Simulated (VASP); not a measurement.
# HgTe (P3_121) in VASP: single point with LDA

Aim: the single point of HgTe with LDA.

Program: VASP 6.6.1. These are calculated values, not measurements. Logs are shortened: lines on timing, memory, paths and dates and some standing lists are left out, and cuts for length are marked.

## (1) The cell of the first run

The structure is trigonal, space group P3_121 (No. 152). Conventional cell: a = 4.725 Å, b = 4.725 Å, c = 10.117 Å, α = 90.00°, β = 90.00°, γ = 120.00°. Within 3.8 Å of Hg (site symmetry 2) lie 6 Te at 2.71 to 3.71 Å. Within 3.8 Å of Te (site symmetry 2) lie 6 Hg at 2.71 to 3.71 Å.

## (2) Single point, LDA

Input file INCAR:

```
SYSTEM = HgTe
PREC = Accurate
ENCUT = 500
EDIFF = 1E-6
ISMEAR = 0
SIGMA = 0.02
LREAL = .FALSE.
LASPH = .TRUE.
NELM = 120
ALGO = Normal
ISIF = 2
LWAVE = .FALSE.
LCHARG = .TRUE.
GGA = CA
LELF = .TRUE.
LVHAR = .TRUE.
NBANDS = 36
GGA_COMPAT = .FALSE.
```

Input file KPOINTS:

```
regular mesh
0
G
  5 5 2
  0 0 0
```

Input file POSCAR:

```
HgTe
1.0
    4.7252716000      0.0000000000      0.0000000000
   -2.3626358000      4.0922059500      0.0000000000
    0.0000000000      0.0000000000     10.1173918319
Hg Te
3 3
Direct
    0.3161400000      0.3161400000      0.0000000000
    0.0000000000      0.6838600000      0.6666666667
    0.6838600000      0.0000000000      0.3333333333
    0.4855700000      0.4855700000      0.5000000000
    0.0000000000      0.5144300000      0.1666666667
    0.5144300000      0.0000000000      0.8333333333
```

Potentials or basis: VASP PAW LDA potentials, release 64 (Hg, Te).

Started as:

```bash
> cat potpaw_LDA.64/Hg/POTCAR potpaw_LDA.64/Te/POTCAR > POTCAR
> mpirun -np 1 vasp_std > vasp.out
```

OUTCAR:

```text
SYSTEM = HgTe
   PREC = Accurate
   ENCUT = 500
   EDIFF = 1E-6
   ISMEAR = 0
   LREAL = .FALSE.
   LASPH = .TRUE.
   NELM = 120
   ISIF = 2
   GGA = CA

 ion  position               nearest neighbor table
   1  0.316  0.316  0.000-   5 2.71   6 2.71   5 3.34   6 3.34   6 3.71   5 3.71
   2  0.000  0.684  0.667-   4 2.71   6 2.71   4 3.34   6 3.34   6 3.71   4 3.71
   3  0.684  0.000  0.333-   5 2.71   4 2.71   5 3.34   4 3.34   5 3.71   4 3.71
   4  0.486  0.486  0.500-   2 2.71   3 2.71   2 3.34   3 3.34   3 3.71   2 3.71
   5  0.000  0.514  0.167-   1 2.71   3 2.71   1 3.34   3 3.34   3 3.71   1 3.71
   6  0.514  0.000  0.833-   2 2.71   1 2.71   2 3.34   1 3.34   2 3.71   1 3.71

  LATTYP: Found a hexagonal cell.
 ALAT       =     4.7252716000
 C/A-ratio  =     2.1411238736

  Lattice vectors:

 A1 = (   4.7252716000,   0.0000000000,   0.0000000000)
 A2 = (  -2.3626358000,   4.0922059500,   0.0000000000)
 A3 = (   0.0000000000,   0.0000000000,  10.1173918319)

Analysis of symmetry for initial positions (statically):
=====================================================================
 Subroutine PRICEL returns:
 Original cell was already a primitive cell.

 Routine SETGRP: Setting up the symmetry group for a
 hexagonal supercell.

 Subroutine GETGRP returns: Found  6 space group operations
 (whereof  2 operations were pure point group operations)
 out of a pool of 24 trial point group operations.

The static configuration has the point symmetry C_2 .
 The point group associated with its full space group is D_3 .

Analysis of symmetry for dynamics (positions and initial velocities):
=====================================================================
 Subroutine PRICEL returns:
 Original cell was already a primitive cell.

 Routine SETGRP: Setting up the symmetry group for a
 hexagonal supercell.

 Subroutine GETGRP returns: Found  6 space group operations
 (whereof  2 operations were pure point group operations)
 out of a pool of 24 trial point group operations.

The dynamic configuration has the point symmetry C_2 .
 The point group associated with its full space group is D_3 .

 Subroutine INISYM returns: Found  6 space group operations
 (whereof  2 operations are pure point group operations),
 and found     1 'primitive' translations

----------------------------------------------------------------------------------------

                                     Primitive cell

  volume of cell :     195.6378

  direct lattice vectors                    reciprocal lattice vectors
     4.725271600  0.000000000  0.000000000     0.211628047  0.122183489  0.000000000
    -2.362635800  4.092205950  0.000000000     0.000000000  0.244366978  0.000000000
     0.000000000  0.000000000 10.117391832     0.000000000  0.000000000  0.098839703

  length of vectors
     4.725271600  4.725272210 10.117391832     0.244367009  0.244366978  0.098839703

  position of ions in fractional coordinates (direct lattice)
     0.316140000  0.316140000  0.000000000
     0.000000000  0.683860000  0.666666667
     0.683860000  0.000000000  0.333333333
     0.485570000  0.485570000  0.500000000
     0.000000000  0.514430000  0.166666667
     0.514430000  0.000000000  0.833333333

  ion indices of the primitive-cell ions
   primitive index   ion index
                 1           1
                 2           2
                 3           3
                 4           4
                 5           5
                 6           6

----------------------------------------------------------------------------------------

 KPOINTS: regular mesh

Automatic generation of k-mesh.
 Grid dimensions read from file:
 generate k-points for:    5    5    2

 Generating k-lattice:

  Cartesian coordinates                     Fractional coordinates (reciprocal lattice)
     0.042325609  0.024436698  0.000000000     0.200000000  0.000000000  0.000000000
     0.000000000  0.048873396  0.000000000     0.000000000  0.200000000  0.000000000
     0.000000000  0.000000000  0.049419851     0.000000000  0.000000000  0.500000000

  Length of vectors
     0.048873402  0.048873396  0.049419851

  Shift w.r.t. Gamma in fractional coordinates (k-lattice)
     0.000000000  0.000000000  0.000000000

 Subroutine IBZKPT returns following result:
 ===========================================

 Found     10 irreducible k-points:

 Following reciprocal coordinates:
            Coordinates               Weight
  0.000000  0.000000  0.000000      1.000000
  0.200000  0.000000  0.000000      6.000000
  0.400000 -0.000000  0.000000      6.000000
  0.200000  0.200000  0.000000      6.000000
  0.400000  0.200000  0.000000      6.000000
  0.000000  0.000000  0.500000      1.000000
  0.200000  0.000000  0.500000      6.000000
  0.400000 -0.000000  0.500000      6.000000
  0.200000  0.200000  0.500000      6.000000
  0.400000  0.200000  0.500000      6.000000
   k-points           NKPTS =     10   k-points in BZ     NKDIM =     10   number of bands    NBANDS=     36
   number of dos      NEDOS =    301   number of ions     NIONS =      6
   total plane-waves  NPLWV = 103680
   dimension x,y,z NGX =    36 NGY =   36 NGZ =   80
   dimension x,y,z NGXF=    72 NGYF=   72 NGZF=  160
   ions per type =               3   3
   NGX,Y,Z   is equivalent  to a cutoff of  12.67, 12.67, 13.15 a.u.
   NGXF,Y,Z  is equivalent  to a cutoff of  25.33, 25.33, 26.29 a.u.
 SYSTEM =  HgTe
   PREC   = accura    normal or accurate (medium, high low for compatibility)
   ISTART =      0    job   : 0-new  1-cont  2-samecut
   ICHARG =      2    charge: 1-file 2-atom 10-const
   ISPIN  =      1    spin polarized calculation?
   LNONCOLLINEAR =      F non collinear calculations
   LSORBIT =      F    spin-orbit coupling
   LASPH  =      T    aspherical Exc in radial PAW
   ENCUT  =  500.0 eV  36.75 Ry    6.06 a.u.   8.62  8.62 18.45*2*pi/ulx,y,z
   NELM   =    120;   NELMIN=  2; NELMDL= -5     # of ELM steps
   EDIFF  = 0.1E-05   stopping-criterion for ELM
   LREAL  =      F    real-space projection
   EDIFFG = 0.1E-04   stopping-criterion for IOM
   NSW    =      0    number of steps for IOM
   IBRION =     -1    ionic relax: 0-MD 1-quasi-New 2-CG
   NFREE  =      0    steps in history (QN), initial steepest desc. (CG)
   ISIF   =      2    stress and relaxation
   ISYM   =      2    0-nonsym 1-usesym 2-fastsym
   POTIM  = 0.5000    time-step for ionic-motion
   TEBEG  =    0.0;   TEEND  =   0.0 temperature during run
   PSTRESS=    0.0 pullay stress
   NELECT =      54.0000    total number of electrons
   NUPDOWN=      -1.0000    fix difference up-down
   EMIN   =  10.00;   EMAX   =-10.00  energy-range for DOS
   EFERMI =   0.00;   METHOD = LEGACY
   ISMEAR =     0;   SIGMA  =   0.02  broadening in eV -4-tet -1-fermi 0-gaus
   EFERMI_NEDOS =   21; number of points for ismear=-14 and -15
   IALGO  =     38    algorithm
   IMIX   =      4    mixing-type and parameters
     AMIX     =   0.40;   BMIX     =  1.00
     AMIX_MAG =   1.60;   BMIX_MAG =  1.00
  volume/ion in A,a.u.               =      32.61       220.04
  Fermi-wavevector in a.u.,A,eV,Ry     =   1.065913  2.014284 15.458542  1.136171
  Thomas-Fermi vector in A             =   2.201480
   LORBIT       =      0    0 simple, 1 ext, 2 COOP (PROOUT), +10 PAW based schemes
   GGA     = CA    functional components
   LHFCALC =     F    Hartree Fock is set to
   AEXX    =    0.0000 exact exchange contribution
   IVDW    =     0    specifies the selected vdW correction
   LEPSILON=     F    determine dielectric tensor
   LRPA    =     F    only Hartree local field effects (RPA)
 non-spin polarized calculation
 Gauss-broadening in eV      SIGMA  =   0.02
  energy-cutoff  :      500.00
  volume of cell :      195.64
 maximum number of plane-waves:      4991
 NGX is ok and might be reduce to    36
   NGX = 17   NGY = 17   NGZ = 37

 number of electron      54.0000003 magnetization

 Free energy of the ion-electron system (eV)
  ---------------------------------------------------
  ext. energy  EPLUGINS =         0.00000000
  ---------------------------------------------------
  free energy    TOTEN  =       -14.60923650 eV

  energy without entropy =      -14.60923650  energy(sigma->0) =      -14.60923650

 E-fermi :   3.1501     XC(G=0):  -9.4171

 val. band max:        3.0386162348   @ k =   0.0000   0.0000   0.5000
 cond. band min:       3.6365226719   @ k =   0.0000   0.0000   0.0000
 fundamental gap:      0.5979064371
 Fermi energy:         3.1500511729

 k-point     1 :       0.0000    0.0000    0.0000
  band No.  band energies     occupation
      1      -8.8962      2.00000
      2      -7.9981      2.00000
      3      -7.9981      2.00000
      4      -4.2565      2.00000
      5      -4.2565      2.00000
      6      -3.9914      2.00000
[... 28 lines left out ...]
     35       7.3525      0.00000
     36       8.1280      0.00000

 k-point     2 :       0.2000    0.0000    0.0000
  band No.  band energies     occupation
      1      -8.7217      2.00000
      2      -7.9868      2.00000
      3      -7.9345      2.00000
      4      -4.2884      2.00000
      5      -4.2703      2.00000
      6      -3.9636      2.00000
[... 28 lines left out ...]
     35       7.6679      0.00000
     36       8.1675      0.00000

 k-point     3 :       0.4000   -0.0000    0.0000
  band No.  band energies     occupation
      1      -8.3541      2.00000
      2      -8.0239      2.00000
      3      -7.8286      2.00000
      4      -4.2639      2.00000
      5      -4.2227      2.00000
      6      -3.9702      2.00000
[... 28 lines left out ...]
     35       8.6860      0.00000
     36       9.1585      0.00000

 k-point     4 :       0.2000    0.2000    0.0000
  band No.  band energies     occupation
      1      -8.4458      2.00000
      2      -7.9674      2.00000
      3      -7.8837      2.00000
      4      -4.2852      2.00000
      5      -4.2467      2.00000
      6      -3.8915      2.00000
[... 28 lines left out ...]
     35       8.2952      0.00000
     36       8.6649      0.00000

 k-point     5 :       0.4000    0.2000    0.0000
  band No.  band energies     occupation
      1      -8.2015      2.00000
      2      -8.0047      2.00000
      3      -7.8628      2.00000
      4      -4.2606      2.00000
      5      -4.2328      2.00000
      6      -3.8903      2.00000
[... 28 lines left out ...]
     35       8.7154      0.00000
     36       9.1916      0.00000

 k-point     6 :       0.0000    0.0000    0.5000
  band No.  band energies     occupation
      1      -8.6423      2.00000
      2      -8.6423      2.00000
      3      -7.5402      2.00000
      4      -4.6150      2.00000
      5      -4.0657      2.00000
      6      -4.0657      2.00000
[... 28 lines left out ...]
     35       7.6341      0.00000
     36       7.8891      0.00000

 k-point     7 :       0.2000    0.0000    0.5000
  band No.  band energies     occupation
      1      -8.5153      2.00000
      2      -8.4852      2.00000
      3      -7.6070      2.00000
      4      -4.5750      2.00000
      5      -4.0270      2.00000
      6      -3.9300      2.00000
[... 28 lines left out ...]
     35       7.7944      0.00000
     36       8.2038      0.00000

 k-point     8 :       0.4000   -0.0000    0.5000
  band No.  band energies     occupation
      1      -8.2920      2.00000
      2      -8.1557      2.00000
      3      -7.7539      2.00000
      4      -4.5214      2.00000
      5      -3.9911      2.00000
      6      -3.8713      2.00000
[... 28 lines left out ...]
     35       8.7325      0.00000
     36       9.4077      0.00000

 k-point     9 :       0.2000    0.2000    0.5000
  band No.  band energies     occupation
      1      -8.3151      2.00000
      2      -8.2604      2.00000
      3      -7.7109      2.00000
      4      -4.5326      2.00000
      5      -3.9441      2.00000
      6      -3.8701      2.00000
[... 28 lines left out ...]
     35       8.6228      0.00000
     36       8.8167      0.00000

 k-point    10 :       0.4000    0.2000    0.5000
  band No.  band energies     occupation
      1      -8.1739      2.00000
      2      -8.0687      2.00000
      3      -7.8225      2.00000
      4      -4.5087      2.00000
      5      -3.9076      2.00000
      6      -3.8672      2.00000
[... 28 lines left out ...]
     35       8.3663      0.00000
     36       9.3199      0.00000

------------------------ aborting loop because EDIFF is reached ----------------------------------------

  FORCE on cell =-STRESS in cart. coord.  units (eV):
  Direction    XX          YY          ZZ          XY          YZ          ZX
  --------------------------------------------------------------------------------------
  -------------------------------------------------------------------------------------
  Total       -3.5148905     -3.5148917     -2.7792881      0.0000000      0.0000000      0.0000000
  in kB      -28.7852199    -28.7852299    -22.7609988      0.0000000      0.0000000      0.0000000
  external PRESSURE =     -26.7771495 kB  Pullay stress =       0.0000000 kB

 VOLUME and BASIS-vectors are now :
 -----------------------------------------------------------------------------
  energy-cutoff  :      500.00
  volume of cell :      195.64
      direct lattice vectors                 reciprocal lattice vectors
     4.725271600  0.000000000  0.000000000     0.211628047  0.122183489  0.000000000
    -2.362635800  4.092205950  0.000000000     0.000000000  0.244366978  0.000000000
     0.000000000  0.000000000 10.117391832     0.000000000  0.000000000  0.098839703

 POSITION                                       TOTAL-FORCE (eV/Angst)
 -----------------------------------------------------------------------------------
      0.74692      1.29371      0.00000         0.019411      0.033622      0.000000
     -1.61571      2.79850      6.74493         0.019411     -0.033622     -0.000000
      3.23142      0.00000      3.37246        -0.038823     -0.000000      0.000000
      1.14723      1.98705      5.05870         0.031575      0.054690      0.000000
     -1.21541      2.10515      1.68623         0.031575     -0.054690      0.000000
      2.43082      0.00000      8.43116        -0.063150      0.000000     -0.000000
 -----------------------------------------------------------------------------------
    total drift:                                0.000001     -0.000003      0.000000

  FREE ENERGIE OF THE ION-ELECTRON SYSTEM (eV)
  ---------------------------------------------------
  free  energy   TOTEN  =       -14.6092364977 eV

  energy  without entropy=      -14.6092364977  energy(sigma->0) =      -14.60923650
```

Wall time 70 s (1 thread of Intel Xeon 8481C, shared host); peak memory 0.26 GiB.

What came out:

* Free energy: -14.6092 eV
* Pressure: -2.7 GPa
* Largest force: 0.063 eV/Å
* Band gap on the k mesh: 0.60 eV (least direct gap 0.68 eV)

Forces in eV/Å, atoms in the order of the input:
```
Hg   0.019  0.034  0.000
Hg   0.019 -0.034  0.000
Hg  -0.039  0.000  0.000
Te   0.032  0.055  0.000
Te   0.032 -0.055  0.000
Te  -0.063  0.000  0.000
```

Caveat: spin-orbit coupling is left out, which moves the levels of the heavy elements. A k mesh can miss the band edges.
